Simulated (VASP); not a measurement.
Runs of VASP 6.6.1 on MgPt. The structure is that of space group P-6m2 (No. 187), or close to it. The cells are those of the table. 

| cell | gap on the mesh (eV) | pressure (GPa) |
| --- | --- | --- |
| a = 3.162, b = 3.162, c = 3.154 Å, angles 90.0, 90.0, 120.0°, 2 atoms | none | (a) |
| a = 3.227, b = 3.227, c = 3.218 Å, angles 90.0, 90.0, 120.0°, 2 atoms | none | (b) |
| a = 3.140, b = 3.140, c = 3.132 Å, angles 90.0, 90.0, 120.0°, 2 atoms | none | 55.2 |
| a = 3.205, b = 3.205, c = 3.197 Å, angles 90.0, 90.0, 120.0°, 2 atoms | none | 38.1 |
| a = 3.247, b = 3.247, c = 3.239 Å, angles 90.0, 90.0, 120.0°, 2 atoms | none | 29.1 |

Alike in all rows: task single point; level PBE; potentials or basis VASP PAW PBE potentials, release 64 (Mg, Pt); no spin polarisation; k mesh 10 × 10 × 8; cutoff (eV) 600; smearing fermi-dirac 0.05 eV.

Fill in the values left out.

(a) 48.9; (b) 33.4.

Caveats: spin-orbit coupling is left out, which moves the levels of the heavy elements; the stress differs along the axes, from 43 to 61 GPa (at least some runs); the stress differs along the axes, from 29 to 42 GPa (at least some runs); the stress differs along the axes, from 48 to 69 GPa (at least some runs); the stress differs along the axes, from 33 to 48 GPa (at least some runs); the stress differs along the axes, from 25 to 37 GPa (at least some runs).

A k mesh can miss the band edges, and the runs leave out spin-orbit coupling on Pt.

A gap of «none» marks levels without a gap at the run's occupations.

Time and hardware: 5 timed runs behind this (PBE single point; inputs of 2 atoms) took 11 to 32 s of wall time each (median 29 s), on one MPI rank of AMD EPYC (Zen 3) or Intel Xeon 8481C. Launch command: `mpirun -np 1 vasp_std > vasp.out`. The hosts were shared with other jobs.
